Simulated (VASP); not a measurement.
# LiF: single point with PBE+D3(BJ)

The system is LiF, a slab with vacuum.

```
CELL_PARAMETERS angstrom
2.82785 0.00000 0.00000
0.00000 2.82785 0.00000
0.00000 0.00000 26.81639
ATOMIC_POSITIONS crystal
Li 0.00000 0.00000 0.22570
Li 0.50000 0.50000 0.29901
Li 0.00000 0.00000 0.37378
Li 0.50000 0.50000 0.44916
F 0.50000 0.50000 0.22294
F 0.00000 0.00000 0.29922
F 0.50000 0.50000 0.37385
F 0.00000 0.00000 0.44786
```

```json
{
 "Program": "VASP 6.6.1",
 "Task": "single point",
 "Functional": "PBE",
 "Dispersion": "D3(BJ)",
 "Potentials or basis": "VASP PAW PBE potentials, release 64 (Li_sv, F)",
 "Cutoff": "650 eV",
 "k mesh": "12 × 12 × 1",
 "Occupations": "gaussian, width 0.05 eV",
 "Spin": "no spin polarisation"
}
```

```yaml
Largest_force: 0.557 eV/Å
Band_gap_on_the_k_mesh: 5.86 eV (least direct gap 6.02 eV)
Dispersion_energy_per_atom: -0.136 eV
```

Forces in eV/Å, atoms in the order of the input:
```
Li   0.000  0.000 -0.015
Li   0.000  0.000 -0.023
Li   0.000  0.000 -0.053
Li   0.000  0.000 -0.486
F    0.000  0.000  0.007
F    0.000  0.000  0.005
F    0.000  0.000  0.008
F    0.000  0.000  0.557
```

Levels at points of the mesh, in eV from the valence-band top:
```tsv
k point	band 17	band 18	band 19	band 20	band 21	band 22	band 23	band 24
(0.00, 0.00, 0.00)	-0.47	-0.39	-0.17	-0.17	5.86	6.93	6.97	7.83
(0.50, 0.00, 0.00)	-0.53	-0.48	-0.43	0.00	9.70	10.06	10.63	10.81
(0.50, 0.50, 0.00)	-1.23	-1.17	-0.95	-0.39	13.64	14.19	14.19	14.48
```

Run time: 5 min on 1 thread of Intel(R) Xeon(R) Processor (Emerald Rapids), with other jobs on the host, peak memory 0.47 GiB.
